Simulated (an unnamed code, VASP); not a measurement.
**PtSe2: VASP beside the unnamed code**

POSCAR

```
PtSe2
1.0
    3.7027871645      0.0000000000      0.0000000000
   -1.8513935822      3.2067077492      0.0000000000
    0.0000000000      0.0000000000     30.0620632936
Pt Se
1 2
Direct
    0.0000000000      0.0000000000      0.2993806484
    0.3333333333      0.6666666667      0.3432359925
    0.6666666667      0.3333333333      0.2555253042
```

File INCAR.step1:

```
SYSTEM = PtSe2
PREC = Accurate
ENCUT = 520
ISMEAR = 0
SIGMA = 0.01
LREAL = .False.
LASPH = .True.
NELM = 80
LDIPOL = .True.
IDIPOL = 3
DIPOL = 0.5 0.5 0.299
NBANDS = 18
GGA = PE
ALGO = Normal
EDIFF = 1E-4
LWAVE = .True.
LCHARG = .False.
```

File INCAR.step2:

```
SYSTEM = PtSe2
PREC = Accurate
ENCUT = 520
EDIFF = 1E-6
ISMEAR = 0
SIGMA = 0.01
LREAL = .False.
LASPH = .True.
NELM = 80
ALGO = Normal
ISIF = 2
LWAVE = .False.
LCHARG = .False.
LDIPOL = .True.
IDIPOL = 3
DIPOL = 0.5 0.5 0.299
METAGGA = R2SCAN
LMIXTAU = .True.
NBANDS = 18
ISTART = 1
```

Contents of KPOINTS:

```
Automatic mesh
0
Gamma
  12 12 1
  0 0 0
```

Input for the unnamed code:

```yaml
crystal:
  lattice:
    - [3.7027871645, 0.0, 0.0]
    - [-1.8513935822, 3.2067077492, 0.0]
    - [0.0, 0.0, 30.0620632936]
  atoms:
    - { symbol: Pt, position: [0.0, 0.0, 0.2993806484] }
    - { symbol: Se, position: [0.3333333333, 0.6666666667, 0.3432359925] }
    - { symbol: Se, position: [0.6666666667, 0.3333333333, 0.2555253042] }
  periodic: [true, true, false]
kpoints:
  mp_grid: { grid: [12, 12, 1] }
  band_path:
    path:
      - [0.0, 0.0, 0.0]
      - [0.5, 0.0, 0.0]
      - [0.3333333333, 0.3333333333, 0.0]
      - [-0.083333, 0.041667, 0.0]
      - [0.0, 0.229167, 0.0]
      - [0.2, 0.0, 0.0]
    npoints: 1
hamiltonian:
  xc: r2scan
scf:
  occupations: { method: fixed }
  n_extra_bands: 4
output:
  forces: true
  stress: true
  eigenvalues: true
  write_density: true
  write_potential: true
  elf: true
  volumetric_format: npy
```

Alike in both runs: task single point; functional r2SCAN; k mesh 12 × 12 × 1; no spin polarisation.

|  | VASP | unnamed code |
| --- | --- | --- |
| version | VASP 6.6.1 | unnamed code |
| potentials or method | VASP PAW PBE potentials, release 64 (Pt, Se) | plane waves, PAW |
| plane-wave cutoff (eV) | 520 | 500 |
| occupations | gaussian, width 0.01 eV | fixed |
| valence electrons in the cell | 22 | 50 |

VASP gave:

```
gap on the k mesh at the Fermi level (eV) : 1.60
rms of the force components (eV/Å)        : 0.004
```

Problem. What did the unnamed code give for the same quantities?

Solution. gap on the k mesh at the Fermi level (eV): 1.61; rms of the force components (eV/Å): 0.000.

VASP's potentials were made for PBE, not for r2SCAN. Atom by atom the forces differ by 0.005 eV/Å (rms over components). VASP's potentials hold 22 valence electrons a cell and the unnamed code's 50, so a difference there can come from the potentials and not from the codes. The unnamed code's warnings: xc potential rough in thin density.

Spin-orbit coupling is off throughout.

How long it took:

|  | VASP | unnamed code |
| --- | --- | --- |
| wall time | not given | 16 s |
| run on | 1 core | 2 threads |
| processor | Intel Xeon Platinum 8259CL (Skylake/Cascade Lake) | AMD EPYC 7R13 (Zen 3) |
| launch command | `mpirun -np 1 vasp_std > vasp.out` | `dft run input.yaml --threads 2 --pin off --max-ram 29491MiB --backend cpu --events-out ev --progress --plain --runs-dir out` |

Each time is that of a single run on a shared host, so it is rough. A time includes anything else that the run computed. The unnamed code was a development build.
